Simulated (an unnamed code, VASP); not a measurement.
Ni2Cl: VASP beside the unnamed code

INCAR

```
SYSTEM = Ni2Cl
  PREC = Accurate
  ENCUT = 600
  EDIFF = 1E-6
  ISMEAR = -1
  SIGMA = 0.1
  LREAL = .False.
  LASPH = .True.
  NELM = 120
  ALGO = Normal
  ISIF = 2
  LWAVE = .False.
  LCHARG = .True.
  GGA = PE
  LELF = .True.
  LVHAR = .True.
  NBANDS = 36
  ISYM = 0
  GGA_COMPAT = .False.
```

KPOINTS

```
regular mesh
0
Gamma
  4 4 4
  0 0 0
```

The input POSCAR:

```
Ni2Cl
1.0
    0.0000000000      3.5954340000      3.5954340000
    3.5954340000      0.0000000000      3.5954340000
    3.5954340000      3.5954340000      0.0000000000
Ni Cl
4 2
Direct
    0.6250000000      0.6250000000      0.6250000000
    0.1250000000      0.6250000000      0.6250000000
    0.6250000000      0.6250000000      0.1250000000
    0.6250000000      0.1250000000      0.6250000000
    0.0000000000      0.0000000000      0.0000000000
    0.2500000000      0.2500000000      0.2500000000
```

Input for the unnamed code:

```yaml
crystal:
  lattice:
    - [0.0, 3.595434, 3.595434]
    - [3.595434, 0.0, 3.595434]
    - [3.595434, 3.595434, 0.0]
  atoms:
    - { symbol: Ni, position: [0.625, 0.625, 0.625] }
    - { symbol: Ni, position: [0.125, 0.625, 0.625] }
    - { symbol: Ni, position: [0.625, 0.625, 0.125] }
    - { symbol: Ni, position: [0.625, 0.125, 0.625] }
    - { symbol: Cl, position: [0.0, 0.0, 0.0] }
    - { symbol: Cl, position: [0.25, 0.25, 0.25] }
  symmetry: { detect: false }
kpoints:
  mp_grid: { grid: [4, 4, 4], shift: [0, 0, 0] }
magnetization:
  spin_polarized: false
scf:
  occupations: { method: fermi_dirac }
hamiltonian:
  pseudopotentials: { kind: paw }
  xc: pbe
basis:
  ecutwfc: 420
  xc_grid: 2
output:
  forces: true
  stress: true
  eigenvalues: true
  write_density: true
  write_potential: true
  elf: true
  volumetric_format: npy
```

Alike in both runs: task single point; functional PBE; k mesh 4 × 4 × 4; no spin polarisation.

|  | VASP | unnamed code |
| --- | --- | --- |
| version | VASP 6.6.1 | unnamed code |
| potentials or method | VASP PAW PBE potentials, release 64 (Ni, Cl) | PAW plane waves |
| plane-wave cutoff (eV) | 600 | 420 |
| occupations | fermi-dirac, width 0.1 eV | fermi-dirac |
| valence electrons in the cell | 54 | 86 |

The unnamed code gave:

| Property | Result |
| --- | --- |
| gap on the k mesh at the Fermi level (eV) | none |
| pressure (GPa) | -5.5 |

**Question.** What did VASP give for the same quantities?

**Answer.** gap on the k mesh at the Fermi level (eV): none; pressure (GPa): -5.6.

A gap of «none» marks a metal or a gap that the smearing closes. VASP's potentials hold 54 valence electrons a cell and the unnamed code's 86, so a difference there can come from the potentials and not from the codes.

The k mesh is coarse, so the values compare programs but aren't converged.

How long it took:

|  | VASP | unnamed code |
| --- | --- | --- |
| wall time | not given | 19 s |
| run on | 1 core | 1 thread |
| processor | Intel Xeon 8259CL | Arm Neoverse V2 |
| launch command | `mpirun -np 1 vasp_std > vasp.out` | `dft run input.yaml --threads 1 --pin off --max-ram 2560MiB --backend cpu --events-out ev --progress --plain --runs-dir out` |

Each run was timed once on a shared host, so it is rough. A run may also have computed things that aren't shown. The unnamed code was a development build. These times show the scale of the cost.
